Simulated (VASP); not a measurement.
Input of a VASP 6.6.1 run:

INCAR

```
SYSTEM = Cr
PREC = Accurate
ENCUT = 520
EDIFF = 1E-6
ISMEAR = -1
SIGMA = 0.1
LREAL = .False.
LASPH = .True.
NELM = 60
ALGO = Normal
ISIF = 2
LWAVE = .False.
LCHARG = .False.
GGA = PE
NBANDS = 19
```

Contents of KPOINTS:

```
regular mesh
0
Gamma
  17 17 9
  0 0 0
```

POSCAR

```
Cr
1.0
    2.1583554948      0.0000000000      0.0000000000
   -1.0791777474      1.8691906889      0.0000000000
    0.0000000000      0.0000000000      3.5478566897
Cr
2
Direct
    0.3333333333      0.6666666667      0.2500000000
    0.6666666667      0.3333333333      0.7500000000
```

Potentials or basis: VASP PAW PBE potentials, release 64 (Cr_pv).

The run is started by

```sh
$ cat potpaw_PBE.64/Cr_pv/POTCAR > POTCAR
$ mpirun -np 1 vasp_std > vasp.out
```

Problem. Predict the band gap on the k mesh.

Solution. Zero (band 12 reaches 20.87 eV, above the bottom of band 13 at 17.92 eV).

Problem. Predict the pressure.

Solution. 327.6 GPa.

Stress tensor (GPa, compression positive):
```
327.61   0.00   0.00
  0.00 327.61   0.00
  0.00   0.00 327.46
```

Caveat: the run has no spin polarisation. Spin polarisation is off, so any magnetic state and its effect on volume and gap are missing.

The PBE single point behind this (2 atoms in its input) took 15 s of wall time on one MPI rank of Intel Xeon 6975P-C (Granite Rapids). The host was shared with other jobs.
